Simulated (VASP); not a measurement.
# Ti3N: single point with PBE

System: Ti3N, a slab with vacuum.

```
CELL_PARAMETERS angstrom
4.60374 0.00000 0.00000
-2.30187 3.98696 0.00000
0.00000 0.00000 21.09682
ATOMIC_POSITIONS crystal
Ti 0.66667 0.33333 0.18960
Ti 0.33333 0.66667 0.23415
Ti 0.00000 0.00000 0.27869
Ti 0.66667 0.33333 0.31783
Ti 0.33333 0.66667 0.35239
Ti 0.00000 0.00000 0.40275
N 0.00000 0.88889 0.50158
N 0.00000 0.88889 0.55466
```

```yaml
Program: VASP 6.6.1
Task: single point
Functional: PBE
Potentials_or_basis: VASP PAW PBE potentials, release 64 (Ti_sv, N)
Cutoff: 520 eV
k_mesh: 6 × 6 × 1
Occupations: gaussian, width 0.1 eV
Spin: no spin polarisation
Dipole_correction: yes
Further_INCAR_settings: ALGO = Normal; EDIFF = 1e-06; NBANDS = 51; NELMDL = -8
```

```yaml
Largest_force: 1.403 eV/Å
Band_gap_on_the_k_mesh: zero (bands 41 and 42 overlap by 0.31 eV)
```

Forces in eV/Å, atoms in the order of the input:
```
Ti  -0.025  0.026  0.077
Ti   0.005  0.007  0.447
Ti   0.067 -0.085 -0.793
Ti  -0.015  0.003 -0.110
Ti  -0.097  0.182  0.059
Ti   0.090 -0.226  0.314
N   -0.088  0.214 -1.383
N    0.063 -0.121  1.390
```

Levels at points of the mesh, in eV from the Fermi level:
| k point | band 39 | band 40 | band 41 | band 42 | band 43 | band 44 |
| --- | --- | --- | --- | --- | --- | --- |
| (0.00, 0.00, 0.00) | -0.46 | -0.16 | -0.15 | -0.14 | 0.03 | 0.05 |
| (0.50, 0.00, 0.00) | -0.37 | -0.27 | -0.14 | 0.02 | 0.05 | 0.41 |
| (0.00, 0.50, 0.00) | -0.29 | -0.25 | -0.16 | 0.02 | 0.04 | 0.40 |
| (0.50, 0.50, 0.00) | -0.38 | -0.25 | -0.09 | 0.04 | 0.08 | 0.41 |

It took 21 min on 1 thread of Oxide Virtual Turin-like Processor (shared host), peak memory 0.61 GiB.

Caveat: the standard files for N, O and F lose accuracy on very short bonds.
